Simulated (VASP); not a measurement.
## C: single point with PBE

Crystal: C.

```
C
1.0
     1.23328   -2.13604    0.00000
     1.23328    2.13604    0.00000
     0.00000    0.00000    8.70703
C
4
Cartesian
  1.2333 1.6946 6.1059
  1.2333 -0.2706 2.6011
  1.2333 -1.6946 2.6011
  1.2333 0.2706 6.1059
```

This cell differs from its parent crystal: atoms displaced along several vibrational modes.

```
Program             : VASP 6.6.1
Task                : single point
Functional          : PBE
Potentials or basis : VASP PAW PBE potentials, release 64 (C)
Cutoff              : 520 eV
k mesh              : 18 × 18 × 6
Occupations         : gaussian, width 0.15 eV
Spin                : no spin polarisation
```

```json
{
  "Pressure": "0.5 GPa",
  "Largest force": "0.039 eV/Å"
}
```

Forces in eV/Å, atoms in the order of the input:
```
C    0.000  0.000  0.039
C    0.000  0.002 -0.034
C    0.000  0.000 -0.039
C    0.000 -0.002  0.034
```

Stress tensor (GPa, compression positive):
```
 0.49  0.00  0.00
 0.00  0.39 -0.03
 0.00 -0.03  0.76
```

It took 6.1 min on 1 thread of Intel(R) Xeon(R) Platinum 8259CL CPU @ 2.50GHz (Skylake/Cascade Lake), with other jobs on the host, peak memory 0.36 GiB.

Caveat: the cell differs from its parent crystal (atoms displaced along several vibrational modes); this functional lacks dispersion, which binds layers or chains, so the pressure and a relaxed spacing across them are unreliable.
